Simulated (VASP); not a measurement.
# Sn2C in VASP: a series of runs

Runs on Sn2C. Level: PBE. Tasks: single point.

All numbers are computed with VASP 6.6.1; they aren't measurements. Logs are shortened: lines on timing, memory, paths and dates and some standing lists are left out, and cuts for length are marked.

### 1 The cell of the first run

It takes space group I4mm (No. 107, tetragonal). Conventional cell: a = 4.642 Å, b = 4.642 Å, c = 6.316 Å, α = 90.00°, β = 90.00°, γ = 90.00°. Sn (site symmetry 2mm) has 2 C at 2.32 Å and 6 Sn at 3.16 to 3.28 Å within 3.3 Å. C (site symmetry 4mm) has 4 Sn at 2.32 Å within 3.1 Å.

The cell was generated, and may not be a known phase.

### 2 Single point, PBE

INCAR reads:

```
SYSTEM = Sn2C
ALGO     = Normal         ! electronic algorithm
EDIFF    = 1E-6           ! SCF threshold, eV
ENCUT    = 600            ! plane-wave cutoff, eV
GGA      = PE             ! functional
GGA_COMPAT= .False.      
ISIF     = 2              ! what is computed and relaxed
ISMEAR   = 0              ! smearing method
LASPH    = .True.         ! aspherical terms in the spheres
LCHARG   = .False.        ! write CHGCAR
LREAL    = .False.        ! projectors in reciprocal space
LWAVE    = .False.        ! write WAVECAR
NBANDS   = 23             ! bands
NELM     = 120            ! most SCF steps
PREC     = Accurate       ! precision mode
SIGMA    = 0.2            ! smearing width, eV
```

KPOINTS reads:

```
k-points
0
Gamma
  5 5 5
  0 0 0
```

POSCAR reads:

```
Sn2C
1.0
   -2.3207522347      2.3207522347      3.1578592842
    2.3207522347     -2.3207522347      3.1578592842
    2.3207522347      2.3207522347     -3.1578592842
Sn C
2 1
Direct
    0.8351681107      0.3351681107      0.5000000000
    0.3351681107      0.8351681107      0.5000000000
    0.3340262286      0.3340262286      0.0000000000
```

Potentials or basis: VASP PAW PBE potentials, release 64 (Sn_d, C).

Command:

```console
$ cat potpaw_PBE.64/Sn_d/POTCAR potpaw_PBE.64/C/POTCAR > POTCAR
$ mpirun -np 1 vasp_std > vasp.out
```

OUTCAR:

```text
SYSTEM = Sn2C
   EDIFF = 1E-6
   ENCUT = 600
   GGA = PE
   ISIF = 2
   ISMEAR = 0
   LASPH = .True.
   LREAL = .False.
   NELM = 120
   PREC = Accurate

 ion  position               nearest neighbor table
   1  0.835  0.335  0.500-   3 2.32   3 2.32   2 3.16   2 3.16   2 3.28   2 3.28   2 3.28   2 3.28

   2  0.335  0.835  0.500-   3 2.32   3 2.32   1 3.16   1 3.16   1 3.28   1 3.28   1 3.28   1 3.28

   3  0.334  0.334  0.000-   1 2.32   2 2.32   1 2.32   2 2.32

  LATTYP: Found a body centered tetragonal cell.
 ALAT       =     4.6415044694
 C/A-ratio  =     1.3607050494

  Lattice vectors:

 A1 = (  -2.3207522347,   2.3207522347,   3.1578592842)
 A2 = (   2.3207522347,  -2.3207522347,   3.1578592842)
 A3 = (   2.3207522347,   2.3207522347,  -3.1578592842)

Analysis of symmetry for initial positions (statically):
=====================================================================
 Subroutine PRICEL returns:
 Original cell was already a primitive cell.

 Routine SETGRP: Setting up the symmetry group for a
 body centered tetragonal supercell.

 Subroutine GETGRP returns: Found  8 space group operations
 (whereof  8 operations were pure point group operations)
 out of a pool of 16 trial point group operations.

The static configuration has the point symmetry C_4v.

Analysis of symmetry for dynamics (positions and initial velocities):
=====================================================================
 Subroutine PRICEL returns:
 Original cell was already a primitive cell.

 Routine SETGRP: Setting up the symmetry group for a
 body centered tetragonal supercell.

 Subroutine GETGRP returns: Found  8 space group operations
 (whereof  8 operations were pure point group operations)
 out of a pool of 16 trial point group operations.

The dynamic configuration has the point symmetry C_4v.

 Subroutine INISYM returns: Found  8 space group operations
 (whereof  8 operations are pure point group operations),
 and found     1 'primitive' translations

----------------------------------------------------------------------------------------

                                     Primitive cell

  volume of cell :      68.0315

  direct lattice vectors                    reciprocal lattice vectors
    -2.320752235  2.320752235  3.157859284     0.000000000  0.215447385  0.158335111
     2.320752235 -2.320752235  3.157859284     0.215447385  0.000000000  0.158335111
[... 78 lines left out ...]
   ENCUT  =  600.0 eV  44.10 Ry    6.64 a.u.   9.10  9.10  9.10*2*pi/ulx,y,z
   NELM   =    120;   NELMIN=  2; NELMDL= -5     # of ELM steps
   EDIFF  = 0.1E-05   stopping-criterion for ELM
   LREAL  =      F    real-space projection
   EDIFFG = 0.1E-04   stopping-criterion for IOM
   NSW    =      0    number of steps for IOM
   IBRION =     -1    ionic relax: 0-MD 1-quasi-New 2-CG
   NFREE  =      0    steps in history (QN), initial steepest desc. (CG)
   ISIF   =      2    stress and relaxation
   ISYM   =      2    0-nonsym 1-usesym 2-fastsym
   POTIM  = 0.5000    time-step for ionic-motion
   TEBEG  =    0.0;   TEEND  =   0.0 temperature during run
   PSTRESS=    0.0 pullay stress
   NELECT =      32.0000    total number of electrons
   NUPDOWN=      -1.0000    fix difference up-down
   EMIN   =  10.00;   EMAX   =-10.00  energy-range for DOS
   EFERMI =   0.00;   METHOD = LEGACY
   ISMEAR =     0;   SIGMA  =   0.20  broadening in eV -4-tet -1-fermi 0-gaus
   EFERMI_NEDOS =   21; number of points for ismear=-14 and -15
   IALGO  =     38    algorithm
   IMIX   =      4    mixing-type and parameters
     AMIX     =   0.40;   BMIX     =  1.00
     AMIX_MAG =   1.60;   BMIX_MAG =  1.00
  volume/ion in A,a.u.               =      22.68       153.03
  Fermi-wavevector in a.u.,A,eV,Ry     =   1.273175  2.405952 22.054693  1.620974
  Thomas-Fermi vector in A             =   2.406013
   LORBIT       =      0    0 simple, 1 ext, 2 COOP (PROOUT), +10 PAW based schemes
   GGA     = PE    functional components
   LHFCALC =     F    Hartree Fock is set to
   AEXX    =    0.0000 exact exchange contribution
   IVDW    =     0    specifies the selected vdW correction
   LEPSILON=     F    determine dielectric tensor
   LRPA    =     F    only Hartree local field effects (RPA)
 non-spin polarized calculation
 Gauss-broadening in eV      SIGMA  =   0.20
  energy-cutoff  :      600.00
  volume of cell :       68.03
 maximum number of plane-waves:      2296
   NGX = 19   NGY = 19   NGZ = 19

 number of electron      31.9999997 magnetization

 Free energy of the ion-electron system (eV)
  ---------------------------------------------------
  ext. energy  EPLUGINS =         0.00000000
  ---------------------------------------------------
  free energy    TOTEN  =       -12.90032999 eV

  energy without entropy =      -12.86438375  energy(sigma->0) =      -12.88235687

 E-fermi :   6.6301     XC(G=0):  -9.9934

 val. band max:        6.5403325889   @ k =   0.4000   0.4000   0.0000
 cond. band min:       6.6852263058   @ k =   0.2000   0.2000   0.0000
 fundamental gap:      0.1448937169
 Fermi energy:         6.6300854399

 k-point     1 :       0.0000    0.0000    0.0000
  band No.  band energies     occupation
      1     -15.0878      2.00000
      2     -15.0027      2.00000
      3     -14.9951      2.00000
      4     -14.9418      2.00000
      5     -14.9418      2.00000
      6     -14.8243      2.00000
[... 457 lines left out ...]
     22      15.3744      0.00000
     23      16.4550      0.00000

------------------------ aborting loop because EDIFF is reached ----------------------------------------

  FORCE on cell =-STRESS in cart. coord.  units (eV):
  Direction    XX          YY          ZZ          XY          YZ          ZX
  --------------------------------------------------------------------------------------
  -------------------------------------------------------------------------------------
  Total        0.0992871      0.0992871      0.1803453      0.0000000      0.0000000      0.0000000
  in kB        2.3382624      2.3382624      4.2472242      0.0000000      0.0000000      0.0000000
  external PRESSURE =       2.9745830 kB  Pullay stress =       0.0000000 kB

 VOLUME and BASIS-vectors are now :
 -----------------------------------------------------------------------------
  energy-cutoff  :      600.00
  volume of cell :       68.03
      direct lattice vectors                 reciprocal lattice vectors
    -2.320752235  2.320752235  3.157859284     0.000000000  0.215447385  0.158335111
     2.320752235 -2.320752235  3.157859284     0.215447385  0.000000000  0.158335111
     2.320752235  2.320752235 -3.157859284     0.215447385  0.215447385  0.000000000

 POSITION                                       TOTAL-FORCE (eV/Angst)
 -----------------------------------------------------------------------------------
      0.00000      2.32075      2.11683        -0.000000     -0.000000     -0.000723
      2.32075      0.00000      2.11683        -0.000000     -0.000000     -0.000723
      0.00000      0.00000      2.10962         0.000000      0.000000      0.001447
 -----------------------------------------------------------------------------------
    total drift:                               -0.000000     -0.000000      0.000577

  FREE ENERGIE OF THE ION-ELECTRON SYSTEM (eV)
  ---------------------------------------------------
  free  energy   TOTEN  =       -12.9003299925 eV

  energy  without entropy=      -12.8643837473  energy(sigma->0) =      -12.88235687
```

OSZICAR:

```text
N       E                     dE             d eps       ncg     rms          rms(c)
DAV:   1     0.286632108496E+03    0.28663E+03   -0.17677E+04   842   0.226E+03
DAV:   2     0.216252726643E+02   -0.26501E+03   -0.25539E+03   842   0.525E+02
DAV:   3    -0.129101208284E+02   -0.34535E+02   -0.33723E+02   996   0.156E+02
DAV:   4    -0.144358880216E+02   -0.15258E+01   -0.15183E+01   961   0.357E+01
DAV:   5    -0.144856551324E+02   -0.49767E-01   -0.49758E-01  1114   0.642E+00    0.651E+00
DAV:   6    -0.130098424412E+02    0.14758E+01   -0.47726E+00  1086   0.157E+01    0.321E+00
DAV:   7    -0.129109012885E+02    0.98941E-01   -0.77225E-01   884   0.500E+00    0.151E+00
DAV:   8    -0.129047800085E+02    0.61213E-02   -0.16738E-01  1133   0.215E+00    0.434E-01
DAV:   9    -0.129000305669E+02    0.47494E-02   -0.11595E-02  1109   0.928E-01    0.917E-02
DAV:  10    -0.129003409241E+02   -0.31036E-03   -0.22162E-03   961   0.367E-01    0.636E-02
DAV:  11    -0.129003350495E+02    0.58746E-05   -0.13706E-04  1247   0.875E-02    0.259E-02
DAV:  12    -0.129003306671E+02    0.43824E-05   -0.46047E-05  1068   0.342E-02    0.623E-03
DAV:  13    -0.129003299925E+02    0.67458E-06   -0.25685E-06   782   0.145E-02
   1 F= -.12900330E+02 E0= -.12882357E+02  d E =-.359462E-01
```

Wall time 31 s (1 thread of Intel Xeon (Emerald Rapids), shared host); peak memory 0.21 GiB.

What came out:

```yaml
Free_energy: -12.9003 eV
Pressure: 0.3 GPa
Band_gap_on_the_k_mesh: zero (bands 16 and 17 overlap by 1.17 eV)
```

Levels at points of the mesh, in eV from the Fermi level:
```csv
k point,band 13,band 14,band 15,band 16,band 17,band 18,band 19,band 20
"(0.00, 0.00, 0.00)",-4.00,-4.00,-2.54,-0.87,-0.41,2.44,2.44,5.09
```

Caveat: spin-orbit coupling is left out, which moves the levels of the heavy elements.

[end of part 1 of 2]

The gap in the log of VASP goes by the Fermi energy; the results here count the filled bands.